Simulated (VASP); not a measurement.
Input of a VASP 6.6.1 run:

Contents of INCAR:

```
SYSTEM = SnSe2
PREC = Accurate ; ENCUT = 500
EDIFF = 1E-7 ; ISMEAR = 0
SIGMA = 0.02 ; LREAL = .FALSE.
LASPH = .TRUE. ; NELM = 120
ALGO = Normal ; ISIF = 4
LWAVE = .FALSE. ; LCHARG = .FALSE.
GGA = PE ; IVDW = 12
IBRION = 2 ; NSW = 50
EDIFFG = -0.01 ; GGA_COMPAT = .FALSE.
NELMIN = 4
```

KPOINTS

```
Automatic mesh
0
G
  12 12 6
  0 0 0
```

The input POSCAR:

```
SnSe2
1.0
    3.8775391909      0.0000000000      0.0000000000
   -1.9387695954      3.3580474435      0.0000000000
    0.0000000000      0.0000000000      6.0687762343
Sn Se
1 2
Direct
    0.0000000000      0.0000000000      0.0000000000
    0.3333333333      0.6666666667      0.2651834336
    0.6666666667      0.3333333333      0.7348165664
```

Potentials or basis: VASP PAW PBE potentials, release 64 (Sn_d, Se).

Command:

```bash
$ cat potpaw_PBE.64/Sn_d/POTCAR potpaw_PBE.64/Se/POTCAR > POTCAR
$ mpirun -np 1 vasp_std > vasp.out
```

Predict the band gap on the k mesh.

0.48 eV (least direct gap 0.91 eV).

What does it give for the dispersion energy per atom?

-0.353 eV.

Step by step:
```csv
step,energy change (eV),largest force (eV/Å),pressure (GPa),volume (Å³)
1,0.0000,0.2043,-1.78,79.02
2,-0.0032,0.1167,-1.49,79.02
3,-0.0046,0.0113,-1.14,79.02
4,-0.0062,0.0109,-1.01,79.02
5,-0.0071,0.0104,-0.84,79.02
6,-0.0064,0.0094,-0.50,79.02
7,-0.0073,0.0092,-0.74,79.02
```

Caveat: semilocal functionals underestimate gaps, and a narrow one can read as zero; spin-orbit coupling is left out, which moves the levels of the heavy elements. A k mesh can miss the band edges.

Time and hardware: the PBE+D3(BJ) cell relaxation behind this (3 atoms in its input) took 12 min on one MPI rank of virtual AMD Turin. The host was shared, so the time is rough.
